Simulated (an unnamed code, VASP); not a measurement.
# ZnSe: VASP beside the unnamed code

File POSCAR:

```
ZnSe
1.0
    0.0000000000      2.7203170000      2.7203170000
    2.7203170000      0.0000000000      2.7203170000
    2.7203170000      2.7203170000      0.0000000000
Zn Se
1 1
Direct
    0.0000000000      0.0000000000      0.0000000000
    0.5000000000      0.5000000000      0.5000000000
```

INCAR.step1

```
PREC = Accurate ; ENCUT = 550
ISMEAR = -5 ; SIGMA = 0.1
LREAL = False ; LASPH = True
NELM = 120 ; NBANDS = 16
GGA = PE ; ALGO = Normal
EDIFF = 1E-5 ; LWAVE = True
LCHARG = False ; GGA_COMPAT = False
```

Contents of INCAR.step2:

```
PREC = Accurate ; ENCUT = 550
EDIFF = 1E-6 ; ISMEAR = -5
SIGMA = 0.1 ; LREAL = False
LASPH = True ; NELM = 120
ALGO = Normal ; ISIF = 2
LWAVE = False ; LCHARG = True
METAGGA = R2SCAN ; LMIXTAU = True
LELF = True ; LVHAR = True
NBANDS = 16 ; ISTART = 1
GGA_COMPAT = False
```

KPOINTS

```
regular mesh
0
Gamma
  8 8 8
```

Input for the unnamed code:

```yaml
crystal:
  lattice:
    - [0.0, 2.720317, 2.720317]
    - [2.720317, 0.0, 2.720317]
    - [2.720317, 2.720317, 0.0]
  atoms:
    - { symbol: Zn, position: [0.0, 0.0, 0.0] }
    - { symbol: Se, position: [0.5, 0.5, 0.5] }
  symmetry: { tolerance: 0.0003 }
kpoints:
  mp_grid: { grid: [8, 8, 8], shift: [0, 0, 0] }
  band_path:
    path:
      - [0.0, 0.0, 0.0]
      - [0.5, 0.0, 0.5]
      - [0.625, 0.25, 0.625]
      - [0.375, 0.375, 0.75]
      - [0.0, 0.0, 0.0]
      - [0.5, 0.5, 0.5]
      - [0.5, 0.25, 0.75]
      - [0.5, 0.0, 0.5]
    npoints: 8
magnetization:
  spin_polarized: false
scf:
  occupations: { method: tetrahedron }
  lower_state_search: "off"
  max_iter: 200
hamiltonian:
  pseudopotentials: { kind: paw }
  xc: r2scan
basis:
  ecutwfc: 500
  fft_grid_basis: typed
output:
  forces: true
  stress: true
  eigenvalues: true
  bader: true
  populations: true
  elf: true
  write_potential: true
  volumetric_format: npy
  dos:
    e_range: [-12, 8]
    de: 0.05
    projected: { site_lists: { Se: [Se], Zn: [Zn] } }
checkpoint:
  read: saved_state
```

Alike in both runs: task single point; functional r2SCAN; k mesh 8 × 8 × 8; occupations tetrahedron; no spin polarisation.

|  | VASP | unnamed code |
| --- | --- | --- |
| version | VASP 6.6.1 | unnamed code |
| potentials or method | VASP PAW PBE potentials, release 64 (Zn, Se) | PAW plane waves |
| plane-wave cutoff (eV) | 550 | 500 |
| valence electrons in the cell | 18 | 28 |

The unnamed code gave:

- pressure (GPa): -4.8

**Question.** What did VASP give for the same quantities?

**Answer.** Pressure (GPa): -4.7.

VASP's potentials were made for PBE, not for r2SCAN. With one functional, cell and mesh, what is left measures potentials, basis and numerics. VASP's potentials hold 18 valence electrons a cell and the unnamed code's 28, so a difference there can come from the potentials and not from the codes. The unnamed code's warnings: band table not solved further, product built on unsolved table, tetrahedron derivatives may miss energy slope.
